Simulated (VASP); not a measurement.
# MnO2 (Pyrolusite) (P4_2/mnm) in VASP: a series of runs

Runs on MnO2 (Pyrolusite). Level: PBE. Tasks: single point.

Everything below comes from runs of VASP 6.6.1. Logs are shortened: lines on timing, memory, paths and dates and some standing lists are left out, and cuts for length are marked.

### 1 The cell of the first run

It takes space group P4_2/mnm (No. 136, tetragonal). Conventional cell: a = 4.398 Å, b = 4.398 Å, c = 2.873 Å, α = 90.00°, β = 90.00°, γ = 90.00°. Mn (site symmetry mmm) has 6 O at 1.88 to 1.90 Å within 2.5 Å. Within 2.5 Å of O (site symmetry m2m) lie 3 Mn at 1.88 to 1.90 Å and 1 O at 2.42 Å.

### 2 Single point, PBE

Input file INCAR:

```
SYSTEM = MnO2
PREC = Accurate
ENCUT = 520
EDIFF = 1E-7
ISMEAR = -1
SIGMA = 0.05
LREAL = .False.
LASPH = .True.
NELM = 80
ALGO = Normal
ISIF = 2
LWAVE = .False.
LCHARG = .False.
GGA = PE
NBANDS = 34
```

Input file KPOINTS:

```
Automatic mesh
0
Gamma
  6 6 10
  0 0 0
```

Input file POSCAR:

```
MnO2
1.0
    4.3983000000      0.0000000000      0.0000000000
    0.0000000000      4.3983000000      0.0000000000
    0.0000000000      0.0000000000      2.8730000000
Mn O
2 4
Direct
    0.0000000000      0.0000000000      0.0000000000
    0.5000000000      0.5000000000      0.5000000000
    0.3051500000      0.3051500000      0.0000000000
    0.1948500000      0.8051500000      0.5000000000
    0.6948500000      0.6948500000      0.0000000000
    0.8051500000      0.1948500000      0.5000000000
```

Potentials or basis: VASP PAW PBE potentials, release 64 (Mn_pv, O).

The run is started by

```console
$ cat potpaw_PBE.64/Mn_pv/POTCAR potpaw_PBE.64/O/POTCAR > POTCAR
$ mpirun -np 1 vasp_std > vasp.out
```

OUTCAR:

```text
SYSTEM = MnO2
   PREC = Accurate
   ENCUT = 520
   EDIFF = 1E-7
   ISMEAR = -1
   LREAL = .False.
   LASPH = .True.
   NELM = 80
   ISIF = 2
   GGA = PE

 ion  position               nearest neighbor table
   1  0.000  0.000  0.000-   4 1.88   6 1.88   4 1.88   6 1.88   5 1.90   3 1.90
   2  0.500  0.500  0.500-   3 1.88   5 1.88   3 1.88   5 1.88   4 1.90   6 1.90
   3  0.305  0.305  0.000-   2 1.88   2 1.88   1 1.90
   4  0.195  0.805  0.500-   1 1.88   1 1.88   2 1.90
   5  0.695  0.695  0.000-   2 1.88   2 1.88   1 1.90
   6  0.805  0.195  0.500-   1 1.88   1 1.88   2 1.90

  LATTYP: Found a simple tetragonal cell.
 ALAT       =     4.3983000000
 C/A-ratio  =     0.6532069209

  Lattice vectors:

 A1 = (   4.3983000000,   0.0000000000,   0.0000000000)
 A2 = (   0.0000000000,   4.3983000000,   0.0000000000)
 A3 = (   0.0000000000,   0.0000000000,   2.8730000000)

Analysis of symmetry for initial positions (statically):
=====================================================================
 Subroutine PRICEL returns:
 Original cell was already a primitive cell.

 Routine SETGRP: Setting up the symmetry group for a
 simple tetragonal supercell.

 Subroutine GETGRP returns: Found 16 space group operations
 (whereof  8 operations were pure point group operations)
 out of a pool of 16 trial point group operations.

The static configuration has the point symmetry D_2h.
 The point group associated with its full space group is D_4h.

Analysis of symmetry for dynamics (positions and initial velocities):
=====================================================================
 Subroutine PRICEL returns:
 Original cell was already a primitive cell.

 Routine SETGRP: Setting up the symmetry group for a
 simple tetragonal supercell.

 Subroutine GETGRP returns: Found 16 space group operations
 (whereof  8 operations were pure point group operations)
 out of a pool of 16 trial point group operations.

The dynamic configuration has the point symmetry D_2h.
 The point group associated with its full space group is D_4h.

 Subroutine INISYM returns: Found 16 space group operations
 (whereof  8 operations are pure point group operations),
 and found     1 'primitive' translations

----------------------------------------------------------------------------------------

                                     Primitive cell

  volume of cell :      55.5783

  direct lattice vectors                    reciprocal lattice vectors
     4.398300000  0.000000000  0.000000000     0.227360571  0.000000000  0.000000000
     0.000000000  4.398300000  0.000000000     0.000000000  0.227360571  0.000000000
     0.000000000  0.000000000  2.873000000     0.000000000  0.000000000  0.348068221

  length of vectors
     4.398300000  4.398300000  2.873000000     0.227360571  0.227360571  0.348068221

  position of ions in fractional coordinates (direct lattice)
     0.000000000  0.000000000  0.000000000
     0.500000000  0.500000000  0.500000000
     0.305150000  0.305150000  0.000000000
     0.194850000  0.805150000  0.500000000
     0.694850000  0.694850000  0.000000000
     0.805150000  0.194850000  0.500000000

  ion indices of the primitive-cell ions
   primitive index   ion index
                 1           1
                 2           2
                 3           3
                 4           4
                 5           5
                 6           6

----------------------------------------------------------------------------------------

 KPOINTS: Automatic mesh

Automatic generation of k-mesh.
 Grid dimensions read from file:
 generate k-points for:    6    6   10

 Generating k-lattice:

  Cartesian coordinates                     Fractional coordinates (reciprocal lattice)
     0.037893429  0.000000000  0.000000000     0.166666667  0.000000000  0.000000000
     0.000000000  0.037893429  0.000000000     0.000000000  0.166666667  0.000000000
     0.000000000  0.000000000  0.034806822     0.000000000  0.000000000  0.100000000

  Length of vectors
     0.037893429  0.037893429  0.034806822

  Shift w.r.t. Gamma in fractional coordinates (k-lattice)
     0.000000000  0.000000000  0.000000000

 Subroutine IBZKPT returns following result:
 ===========================================

 Found     60 irreducible k-points:

 Following reciprocal coordinates:
            Coordinates               Weight
  0.000000  0.000000  0.000000      1.000000
  0.166667  0.000000  0.000000      4.000000
  0.333333  0.000000  0.000000      4.000000
  0.500000  0.000000  0.000000      2.000000
  0.166667  0.166667  0.000000      4.000000
  0.333333  0.166667  0.000000      8.000000
[... 16 lines left out ...]
  0.333333  0.000000  0.200000      8.000000
  0.500000  0.000000  0.200000      4.000000
 [... further k-points ...]
   k-points           NKPTS =     60   k-points in BZ     NKDIM =     60   number of bands    NBANDS=     34
   number of dos      NEDOS =    301   number of ions     NIONS =      6
   total plane-waves  NPLWV =  31104
   dimension x,y,z NGX =    36 NGY =   36 NGZ =   24
   dimension x,y,z NGXF=    72 NGYF=   72 NGZF=   48
   ions per type =               2   4
   NGX,Y,Z   is equivalent  to a cutoff of  13.61, 13.61, 13.89 a.u.
   NGXF,Y,Z  is equivalent  to a cutoff of  27.21, 27.21, 27.78 a.u.
 SYSTEM =  MnO2
   PREC   = accura    normal or accurate (medium, high low for compatibility)
   ISTART =      0    job   : 0-new  1-cont  2-samecut
   ICHARG =      2    charge: 1-file 2-atom 10-const
   ISPIN  =      1    spin polarized calculation?
   LNONCOLLINEAR =      F non collinear calculations
   LSORBIT =      F    spin-orbit coupling
   LASPH  =      T    aspherical Exc in radial PAW
   ENCUT  =  520.0 eV  38.22 Ry    6.18 a.u.   8.18  8.18  5.34*2*pi/ulx,y,z
   NELM   =     80;   NELMIN=  2; NELMDL= -5     # of ELM steps
   EDIFF  = 0.1E-06   stopping-criterion for ELM
   LREAL  =      F    real-space projection
   EDIFFG = 0.1E-05   stopping-criterion for IOM
   NSW    =      0    number of steps for IOM
   IBRION =     -1    ionic relax: 0-MD 1-quasi-New 2-CG
   NFREE  =      0    steps in history (QN), initial steepest desc. (CG)
   ISIF   =      2    stress and relaxation
   ISYM   =      2    0-nonsym 1-usesym 2-fastsym
   POTIM  = 0.5000    time-step for ionic-motion
   TEBEG  =    0.0;   TEEND  =   0.0 temperature during run
   PSTRESS=    0.0 pullay stress
   NELECT =      50.0000    total number of electrons
   NUPDOWN=      -1.0000    fix difference up-down
   EMIN   =  10.00;   EMAX   =-10.00  energy-range for DOS
   EFERMI =   0.00;   METHOD = LEGACY
   ISMEAR =    -1;   SIGMA  =   0.05  broadening in eV -4-tet -1-fermi 0-gaus
   EFERMI_NEDOS =   21; number of points for ismear=-14 and -15
   IALGO  =     38    algorithm
   IMIX   =      4    mixing-type and parameters
     AMIX     =   0.40;   BMIX     =  1.00
     AMIX_MAG =   1.60;   BMIX_MAG =  1.00
  volume/ion in A,a.u.               =       9.26        62.51
  Fermi-wavevector in a.u.,A,eV,Ry     =   1.580386  2.986496 33.982164  2.497619
  Thomas-Fermi vector in A             =   2.680621
   LORBIT       =      0    0 simple, 1 ext, 2 COOP (PROOUT), +10 PAW based schemes
   GGA     = PE    functional components
   LHFCALC =     F    Hartree Fock is set to
   AEXX    =    0.0000 exact exchange contribution
   IVDW    =     0    specifies the selected vdW correction
   LEPSILON=     F    determine dielectric tensor
   LRPA    =     F    only Hartree local field effects (RPA)
 non-spin polarized calculation
  energy-cutoff  :      520.00
  volume of cell :       55.58
 maximum number of plane-waves:      1528
 NGX is ok and might be reduce to    36
   NGX = 17   NGY = 17   NGZ = 11

 number of electron      49.9999967 magnetization

 Free energy of the ion-electron system (eV)
  ---------------------------------------------------
  ext. energy  EPLUGINS =         0.00000000
  ---------------------------------------------------
  free energy    TOTEN  =       -46.43579768 eV

  energy without entropy =      -46.35473644  energy(sigma->0) =      -46.39526706

 E-fermi :   5.3703     XC(G=0): -12.0468

 val. band max:        5.3673768730   @ k =   0.5000   0.1667   0.1000
 cond. band min:       5.3734581561   @ k =   0.0000   0.0000   0.3000
 fundamental gap:      0.0060812831
 Fermi energy:         5.3703158172

 k-point     1 :       0.0000    0.0000    0.0000
  band No.  band energies     occupation
      1     -43.5577      2.00000
      2     -43.5577      2.00000
      3     -43.4038      2.00000
      4     -43.4038      2.00000
      5     -43.3268      2.00000
      6     -43.3178      2.00000
[... 26 lines left out ...]
     33      13.1660      0.00000
     34      16.6336      0.00000

 k-point     2 :       0.1667    0.0000    0.0000
  band No.  band energies     occupation
      1     -43.5574      2.00000
      2     -43.5574      2.00000
      3     -43.4043      2.00000
      4     -43.4042      2.00000
      5     -43.3262      2.00000
      6     -43.3184      2.00000
[... 26 lines left out ...]
     33      13.5371      0.00000
     34      16.6151      0.00000

 k-point     3 :       0.3333    0.0000    0.0000
  band No.  band energies     occupation
      1     -43.5567      2.00000
      2     -43.5567      2.00000
      3     -43.4051      2.00000
      4     -43.4051      2.00000
      5     -43.3245      2.00000
      6     -43.3201      2.00000
[... 26 lines left out ...]
     33      14.4494      0.00000
     34      16.3139      0.00000
[... 704 lines left out ...]
 k-point    23 :       0.3333    0.0000    0.2000
  band No.  band energies     occupation
      1     -43.5538      2.00000
      2     -43.5538      2.00000
      3     -43.3987      2.00000
      4     -43.3987      2.00000
      5     -43.3653      2.00000
      6     -43.3617      2.00000
[... 26 lines left out ...]
     33      15.3929      0.00000
     34      17.3002      0.00000

 k-point    24 :       0.5000    0.0000    0.2000
  band No.  band energies     occupation
      1     -43.5536      2.00000
      2     -43.5536      2.00000
      3     -43.3991      2.00000
      4     -43.3991      2.00000
      5     -43.3634      2.00000
      6     -43.3634      2.00000
[... 26 lines left out ...]
     33      16.3762      0.00000
     34      16.3762      0.00000

 [... further k-points ...]

------------------------ aborting loop because EDIFF is reached ----------------------------------------

  FORCE on cell =-STRESS in cart. coord.  units (eV):
  Direction    XX          YY          ZZ          XY          YZ          ZX
  --------------------------------------------------------------------------------------
  -------------------------------------------------------------------------------------
  Total       -1.0975274     -1.0975274     -3.1495874      0.0000000      0.0000000      0.0000000
  in kB      -31.6388448    -31.6388448    -90.7943700      0.0000000      0.0000000      0.0000000
  external PRESSURE =     -51.3573532 kB  Pullay stress =       0.0000000 kB

 VOLUME and BASIS-vectors are now :
 -----------------------------------------------------------------------------
  energy-cutoff  :      520.00
  volume of cell :       55.58
      direct lattice vectors                 reciprocal lattice vectors
     4.398300000  0.000000000  0.000000000     0.227360571  0.000000000  0.000000000
     0.000000000  4.398300000  0.000000000     0.000000000  0.227360571  0.000000000
     0.000000000  0.000000000  2.873000000     0.000000000  0.000000000  0.348068221

 POSITION                                       TOTAL-FORCE (eV/Angst)
 -----------------------------------------------------------------------------------
      0.00000      0.00000      0.00000         0.000000     -0.000000     -0.000000
      2.19915      2.19915      1.43650         0.000000     -0.000000     -0.000000
      1.34214      1.34214      0.00000        -0.198997     -0.198997      0.000000
      0.85701      3.54129      1.43650         0.198997     -0.198997      0.000000
      3.05616      3.05616      0.00000         0.198997      0.198997     -0.000000
      3.54129      0.85701      1.43650        -0.198997      0.198997     -0.000000
 -----------------------------------------------------------------------------------
    total drift:                                0.000000      0.000000      0.000000

  FREE ENERGIE OF THE ION-ELECTRON SYSTEM (eV)
  ---------------------------------------------------
  free  energy   TOTEN  =       -46.4357976830 eV

  energy  without entropy=      -46.3547364381  energy(sigma->0) =      -46.39526706
```

Run time: 45 s. Hardware: 1 thread of Intel Xeon Platinum 8481C at 2.70GHz (Sapphire Rapids), shared host; peak memory 0.23 GiB.

What came out:

- Free energy: -46.4358 eV
- Pressure: -5.1 GPa
- Largest force: 0.281 eV/Å
- Band gap on the k mesh: zero (band 25 reaches 5.68 eV, above the bottom of band 26 at 4.73 eV)

Forces on the atoms (eV/Å):
```
Mn   0.000  0.000  0.000
Mn   0.000  0.000  0.000
O   -0.199 -0.199  0.000
O    0.199 -0.199  0.000
O    0.199  0.199  0.000
O   -0.199  0.199  0.000
```

Stress tensor (GPa, compression positive):
```
-3.16  0.00  0.00
 0.00 -3.16  0.00
 0.00  0.00 -9.08
```

Caveat: the run has no spin polarisation; semilocal functionals often make such compounds metallic where correlation or magnetic order opens a gap, which also shifts bond lengths. With open d or f shells a metallic result of PBE can be an artefact of self-interaction; +U or a hybrid may open a gap.

[end of part 1 of 2]
